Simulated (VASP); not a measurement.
# W2C3 (Cmmm) in VASP: settings compared

The runs below take W2C3 through single point, relaxation of cell and atoms, with PBE, r2SCAN.

Program: VASP 6.6.1. These are calculated values, not measurements. Logs are shortened: lines on timing, memory, paths and dates and some standing lists are left out, and cuts for length are marked.

## Step 1: The cell of the first run

It takes space group Cmmm (No. 65, orthorhombic). The conventional cell has a = 4.451 Å, b = 6.721 Å, c = 5.158 Å, α = 90.00°, β = 90.00°, γ = 90.00°. Within 3.5 Å of W (site symmetry mmm) lie 2 W at 2.58 Å and 8 C at 3.28 to 3.41 Å. W (site symmetry mmm) has 8 C at 2.03 to 2.59 Å and 2 W at 2.58 Å within 2.7 Å. C (site symmetry m2m) has 1 C at 1.33 Å within 1.8 Å. C (site symmetry mmm) has 2 C at 1.33 Å within 1.8 Å.

The cell was generated, and may not be a known phase.

## Step 2: Single point, PBE

Contents of INCAR:

```
SYSTEM = W2C3
PREC = Accurate
ENCUT = 600
EDIFF = 1E-6
ISMEAR = 0
SIGMA = 0.2
LREAL = .False.
LASPH = .True.
NELM = 120
ALGO = Normal
ISIF = 2
LWAVE = .False.
LCHARG = .False.
GGA = PE
NBANDS = 28
GGA_COMPAT = .False.
```

Contents of KPOINTS:

```
regular mesh
0
Gamma
  4 4 4
  0 0 0
```

Contents of POSCAR:

```
W2C3
1.0
    2.2253958295     -3.3603322340      0.0000000000
    2.2253958295      3.3603322340      0.0000000000
    0.0000000000      0.0000000000      5.1577636990
W C
2 3
Direct
    0.0000000000      0.0000000000      0.5000000000
    0.0000000000      0.0000000000      0.0000000000
    0.3024780121      0.6975219879      0.0000000000
    0.6975219879      0.3024780121      0.0000000000
    0.5000000000      0.5000000000      0.0000000000
```

Potentials or basis: VASP PAW PBE potentials, release 64 (W_sv, C).

On the command line:

```bash
> cat potpaw_PBE.64/W_sv/POTCAR potpaw_PBE.64/C/POTCAR > POTCAR
> mpirun -np 1 vasp_std > vasp.out
```

OUTCAR:

```text
SYSTEM = W2C3
   PREC = Accurate
   ENCUT = 600
   EDIFF = 1E-6
   ISMEAR = 0
   LREAL = .False.
   LASPH = .True.
   NELM = 120
   ISIF = 2
   GGA = PE

 ion  position               nearest neighbor table
   1  0.000  0.000  0.500-   2 2.58   2 2.58
   2  0.000  0.000  0.000-   3 2.03   4 2.03   5 2.23   5 2.23   1 2.58   1 2.58   4 2.59   4 2.59
                             3 2.59   3 2.59
   3  0.302  0.698  0.000-   5 1.33   2 2.03   2 2.59   2 2.59
   4  0.698  0.302  0.000-   5 1.33   2 2.03   2 2.59   2 2.59
   5  0.500  0.500  0.000-   3 1.33   4 1.33   2 2.23   2 2.23

  LATTYP: Found a base centered orthorhombic cell.
 ALAT       =     4.4507916590
 B/A-ratio  =     1.5099930491
 C/A-ratio  =     1.1588418632

  Lattice vectors:

 A1 = (   2.2253958295,  -3.3603322340,   0.0000000000)
 A2 = (   2.2253958295,   3.3603322340,   0.0000000000)
 A3 = (   0.0000000000,   0.0000000000,   5.1577636990)

Analysis of symmetry for initial positions (statically):
=====================================================================
 Subroutine PRICEL returns:
 Original cell was already a primitive cell.

 Routine SETGRP: Setting up the symmetry group for a
 base centered orthorhombic supercell.

 Subroutine GETGRP returns: Found  8 space group operations
 (whereof  8 operations were pure point group operations)
 out of a pool of  8 trial point group operations.

The static configuration has the point symmetry D_2h.

Analysis of symmetry for dynamics (positions and initial velocities):
=====================================================================
 Subroutine PRICEL returns:
 Original cell was already a primitive cell.

 Routine SETGRP: Setting up the symmetry group for a
 base centered orthorhombic supercell.

 Subroutine GETGRP returns: Found  8 space group operations
 (whereof  8 operations were pure point group operations)
 out of a pool of  8 trial point group operations.

The dynamic configuration has the point symmetry D_2h.

 Subroutine INISYM returns: Found  8 space group operations
 (whereof  8 operations are pure point group operations),
 and found     1 'primitive' translations

----------------------------------------------------------------------------------------

                                     Primitive cell
[... 90 lines left out ...]
   LASPH  =      T    aspherical Exc in radial PAW
   ENCUT  =  600.0 eV  44.10 Ry    6.64 a.u.   8.05  8.05 10.30*2*pi/ulx,y,z
   NELM   =    120;   NELMIN=  2; NELMDL= -5     # of ELM steps
   EDIFF  = 0.1E-05   stopping-criterion for ELM
   LREAL  =      F    real-space projection
   EDIFFG = 0.1E-04   stopping-criterion for IOM
   NSW    =      0    number of steps for IOM
   IBRION =     -1    ionic relax: 0-MD 1-quasi-New 2-CG
   NFREE  =      0    steps in history (QN), initial steepest desc. (CG)
   ISIF   =      2    stress and relaxation
   ISYM   =      2    0-nonsym 1-usesym 2-fastsym
   POTIM  = 0.5000    time-step for ionic-motion
   TEBEG  =    0.0;   TEEND  =   0.0 temperature during run
   PSTRESS=    0.0 pullay stress
   NELECT =      40.0000    total number of electrons
   NUPDOWN=      -1.0000    fix difference up-down
   EMIN   =  10.00;   EMAX   =-10.00  energy-range for DOS
   EFERMI =   0.00;   METHOD = LEGACY
   ISMEAR =     0;   SIGMA  =   0.20  broadening in eV -4-tet -1-fermi 0-gaus
   EFERMI_NEDOS =   21; number of points for ismear=-14 and -15
   IALGO  =     38    algorithm
   IMIX   =      4    mixing-type and parameters
     AMIX     =   0.40;   BMIX     =  1.00
     AMIX_MAG =   1.60;   BMIX_MAG =  1.00
  volume/ion in A,a.u.               =      15.43       104.11
  Fermi-wavevector in a.u.,A,eV,Ry     =   1.315228  2.485421 23.535709  1.729826
  Thomas-Fermi vector in A             =   2.445426
   LORBIT       =      0    0 simple, 1 ext, 2 COOP (PROOUT), +10 PAW based schemes
   GGA     = PE    functional components
   LHFCALC =     F    Hartree Fock is set to
   AEXX    =    0.0000 exact exchange contribution
   IVDW    =     0    specifies the selected vdW correction
   LEPSILON=     F    determine dielectric tensor
   LRPA    =     F    only Hartree local field effects (RPA)
 non-spin polarized calculation
 Gauss-broadening in eV      SIGMA  =   0.20
  energy-cutoff  :      600.00
  volume of cell :       77.14
 maximum number of plane-waves:      2606
   NGX = 17   NGY = 17   NGZ = 21

 number of electron      40.0000006 magnetization

 Free energy of the ion-electron system (eV)
  ---------------------------------------------------
  ext. energy  EPLUGINS =         0.00000000
  ---------------------------------------------------
  free energy    TOTEN  =       -42.07729241 eV

  energy without entropy =      -41.96186741  energy(sigma->0) =      -42.01957991

 E-fermi :   5.3297     XC(G=0): -10.7444

 val. band max:        5.2876947119   @ k =   0.2500  -0.0000   0.0000
 cond. band min:       5.3386842802   @ k =   0.5000   0.2500   0.2500
 fundamental gap:      0.0509895683
 Fermi energy:         5.3296635928

 k-point     1 :       0.0000    0.0000    0.0000
  band No.  band energies     occupation
      1     -69.0087      2.00000
      2     -68.4830      2.00000
      3     -33.5185      2.00000
      4     -33.3339      2.00000
      5     -33.1990      2.00000
      6     -33.0027      2.00000
[... 640 lines left out ...]
     27       8.5500      0.00000
     28       9.1131      0.00000

------------------------ aborting loop because EDIFF is reached ----------------------------------------

  FORCE on cell =-STRESS in cart. coord.  units (eV):
  Direction    XX          YY          ZZ          XY          YZ          ZX
  --------------------------------------------------------------------------------------
  -------------------------------------------------------------------------------------
  Total        0.0424110      0.3237374      0.0574548      0.0000000      0.0000000      0.0000000
  in kB        0.8808628      6.7239203      1.1933166      0.0000000      0.0000000      0.0000000
  external PRESSURE =       2.9326999 kB  Pullay stress =       0.0000000 kB

 VOLUME and BASIS-vectors are now :
 -----------------------------------------------------------------------------
  energy-cutoff  :      600.00
  volume of cell :       77.14
      direct lattice vectors                 reciprocal lattice vectors
     2.225395830 -3.360332234  0.000000000     0.224679131 -0.148794811  0.000000000
     2.225395830  3.360332234  0.000000000     0.224679131  0.148794811  0.000000000
     0.000000000  0.000000000  5.157763699     0.000000000  0.000000000  0.193882477

 POSITION                                       TOTAL-FORCE (eV/Angst)
 -----------------------------------------------------------------------------------
      0.00000      0.00000      2.57888         0.000000      0.000000      0.000000
      0.00000      0.00000      0.00000         0.000000      0.000000      0.000000
      2.22540      1.32748      0.00000         0.000000      0.054181     -0.000000
      2.22540     -1.32748      0.00000         0.000000     -0.054181      0.000000
      2.22540      0.00000      0.00000        -0.000000      0.000000      0.000000
 -----------------------------------------------------------------------------------
    total drift:                               -0.000000      0.000000      0.000000

  FREE ENERGIE OF THE ION-ELECTRON SYSTEM (eV)
  ---------------------------------------------------
  free  energy   TOTEN  =       -42.0772924104 eV

  energy  without entropy=      -41.9618674083  energy(sigma->0) =      -42.01957991
```

Run time: 40 s. Hardware: 1 thread of Intel Xeon (Emerald Rapids), shared host; peak memory 0.22 GiB.

What came out:

* Free energy: -42.0773 eV
* Pressure: 0.3 GPa
* Largest force: 0.054 eV/Å
* Band gap on the k mesh: zero (bands 20 and 21 overlap by 1.25 eV)

Forces on the atoms (eV/Å):
```
W    0.000  0.000  0.000
W    0.000  0.000  0.000
C    0.000  0.054  0.000
C    0.000 -0.054  0.000
C    0.000  0.000  0.000
```

Levels at points of the mesh, in eV from the Fermi level:
```tsv
k point	band 16	band 17	band 18	band 19	band 20	band 21	band 22	band 23	band 24	band 25
(0.00, 0.00, 0.00)	-2.78	-2.39	-2.16	-2.08	-0.24	0.26	0.92	2.33	3.23	3.33
(0.50, 0.00, 0.00)	-2.48	-1.45	-1.12	-0.35	-0.16	0.37	0.71	1.44	1.52	2.98
(0.50, 0.50, 0.00)	-4.14	-2.54	-0.85	-0.60	1.12	1.16	1.37	1.87	2.16	2.38
(0.00, 0.00, 0.50)	-1.35	-1.27	-0.83	-0.46	-0.45	-0.13	0.26	0.31	0.51	1.76
(0.50, 0.00, 0.50)	-1.08	-0.52	-0.44	-0.43	-0.16	0.12	0.52	0.55	0.89	1.40
(0.50, 0.50, 0.50)	-0.99	-0.61	-0.48	-0.44	-0.18	-0.11	0.10	0.93	1.28	1.63
```

Caveat: the k points lie up to 0.42 Å⁻¹ apart, too coarse for converged energies and pressures of a metal; spin-orbit coupling is left out, which moves the levels of the heavy elements.

## Step 3: Single point, PBE

This run uses another cell than the first one, of 10.69 Å³/atom.

Contents of INCAR:

```
  PREC = Accurate
  ENCUT = 600
  EDIFF = 1E-6
  ISMEAR = 0
  SIGMA = 0.1
  LREAL = False
  LASPH = True
  NELM = 120
  ALGO = Normal
  ISIF = 2
  LWAVE = False
  LCHARG = False
  GGA = PE
  NBANDS = 28
  GGA_COMPAT = False
```

Contents of KPOINTS:

```
regular mesh
0
Gamma
  4 4 6
```

Contents of POSCAR:

```
W2C3
1.0
    2.8497995000     -3.0914612954      0.0000000000
    2.8497995000      3.0914612954      0.0000000000
    0.0000000000      0.0000000000      3.0330433089
W C
2 3
Direct
    0.5000000000      0.0000000000      0.5000000000
    0.0000000000      0.5000000000      0.5000000000
    0.6157342413      0.3842657587      0.0000000000
    0.3842657587      0.6157342413      0.0000000000
    0.0000000000      0.0000000000      0.5000000000
```

Potentials or basis: VASP PAW PBE potentials, release 64 (W_sv, C).

On the command line:

```bash
> cat potpaw_PBE.64/W_sv/POTCAR potpaw_PBE.64/C/POTCAR > POTCAR
> mpirun -np 1 vasp_std > vasp.out
```

OUTCAR:

```text
PREC = Accurate
   ENCUT = 600
   EDIFF = 1E-6
   ISMEAR = 0
   LREAL = False
   LASPH = True
   NELM = 120
   ISIF = 2
   GGA = PE

 ion  position               nearest neighbor table
   1  0.500  0.000  0.500-   5 2.10   5 2.10   3 2.24   3 2.24   4 2.24   4 2.24   2 2.85   2 2.85
                             2 3.09   2 3.09
   2  0.000  0.500  0.500-   5 2.10   5 2.10   3 2.24   3 2.24   4 2.24   4 2.24   1 2.85   1 2.85
                             1 3.09   1 3.09
   3  0.616  0.384  0.000-   4 1.43   2 2.24   1 2.24   1 2.24   2 2.24
   4  0.384  0.616  0.000-   3 1.43   2 2.24   1 2.24   1 2.24   2 2.24
   5  0.000  0.000  0.500-   1 2.10   2 2.10   2 2.10   1 2.10

  LATTYP: Found a base centered orthorhombic cell.
 ALAT       =     5.6995990000
 B/A-ratio  =     1.0847995781
 C/A-ratio  =     0.5321502985

  Lattice vectors:

 A1 = (   2.8497995000,  -3.0914612954,   0.0000000000)
 A2 = (   2.8497995000,   3.0914612954,   0.0000000000)
 A3 = (   0.0000000000,   0.0000000000,   3.0330433089)

Analysis of symmetry for initial positions (statically):
=====================================================================
 Subroutine PRICEL returns:
 Original cell was already a primitive cell.

 Routine SETGRP: Setting up the symmetry group for a
[... 173 lines left out ...]
  energy without entropy =      -50.40224708  energy(sigma->0) =      -50.40858955

 E-fermi :   9.3177     XC(G=0): -12.9497

 val. band max:        9.3035669215   @ k =   0.0000   0.0000   0.1667
 cond. band min:       9.3276833598   @ k =   0.2500   0.0000   0.0000
 fundamental gap:      0.0241164383
 Fermi energy:         9.3176845376

 k-point     1 :       0.0000    0.0000    0.0000
  band No.  band energies     occupation
      1     -64.9197      2.00000
      2     -64.8694      2.00000
      3     -29.5067      2.00000
      4     -29.2711      2.00000
      5     -29.0230      2.00000
      6     -29.0197      2.00000
[... 733 lines left out ...]
     27      16.2505      0.00000
     28      16.8301      0.00000

 [... further k-points ...]
[... 5 lines left out ...]
  --------------------------------------------------------------------------------------
  -------------------------------------------------------------------------------------
  Total        0.9347600      1.4344209     -1.3033972      0.0000000      0.0000000      0.0000000
  in kB       28.0236026     43.0031677    -39.0751479      0.0000000      0.0000000      0.0000000
  external PRESSURE =      10.6505408 kB  Pullay stress =       0.0000000 kB

 VOLUME and BASIS-vectors are now :
 -----------------------------------------------------------------------------
  energy-cutoff  :      600.00
  volume of cell :       53.44
      direct lattice vectors                 reciprocal lattice vectors
     2.849799500 -3.091461295  0.000000000     0.175450940 -0.161735811  0.000000000
     2.849799500  3.091461295  0.000000000     0.175450940  0.161735811  0.000000000
     0.000000000  0.000000000  3.033043309     0.000000000  0.000000000  0.329701853

 POSITION                                       TOTAL-FORCE (eV/Angst)
 -----------------------------------------------------------------------------------
      1.42490     -1.54573      1.51652         0.000000     -0.000000      0.000000
      1.42490      1.54573      1.51652        -0.000000     -0.000000      0.000000
      2.84980     -0.71558      0.00000        -0.000000     -0.037599     -0.000000
      2.84980      0.71558      0.00000        -0.000000      0.037599      0.000000
      0.00000      0.00000      1.51652        -0.000000      0.000000      0.000000
 -----------------------------------------------------------------------------------
    total drift:                                0.000000     -0.000000      0.000000

  FREE ENERGIE OF THE ION-ELECTRON SYSTEM (eV)
  ---------------------------------------------------
  free  energy   TOTEN  =       -50.4149320272 eV

  energy  without entropy=      -50.4022470773  energy(sigma->0) =      -50.40858955
```

stdout:

```text
POSCAR found type information on POSCAR W C
 POSCAR found :  2 types and       5 ions
 scaLAPACK will be used
 LDA part: xc-table for (Slater+PW92), standard interpolation
 POSCAR, INCAR and KPOINTS ok, starting setup
 FFT: planning ... GRIDC
 FFT: planning ... GRID_SOFT
 FFT: planning ... GRID
 WAVECAR not read
 entering main loop
```

Run time: 46 s. Hardware: 1 thread of Intel Xeon (Emerald Rapids), shared host; peak memory 0.2 GiB.

Results:

| Item | Value |
| --- | --- |
| Free energy | -50.4149 eV |
| Pressure | 1.1 GPa |
| Largest force | 0.038 eV/Å |
| Band gap on the k mesh | zero (bands 20 and 21 overlap by 2.31 eV) |

Forces in eV/Å, atoms in the order of the input:
```
W    0.000  0.000  0.000
W    0.000  0.000  0.000
C    0.000 -0.038  0.000
C    0.000  0.038  0.000
C    0.000  0.000  0.000
```

Caveat: the k points lie up to 0.37 Å⁻¹ apart, too coarse for converged energies and pressures of a metal; spin-orbit coupling is left out, which moves the levels of the heavy elements.

[end of part 1 of 2]

The gap in the log of VASP goes by the Fermi energy; the results here count the filled bands.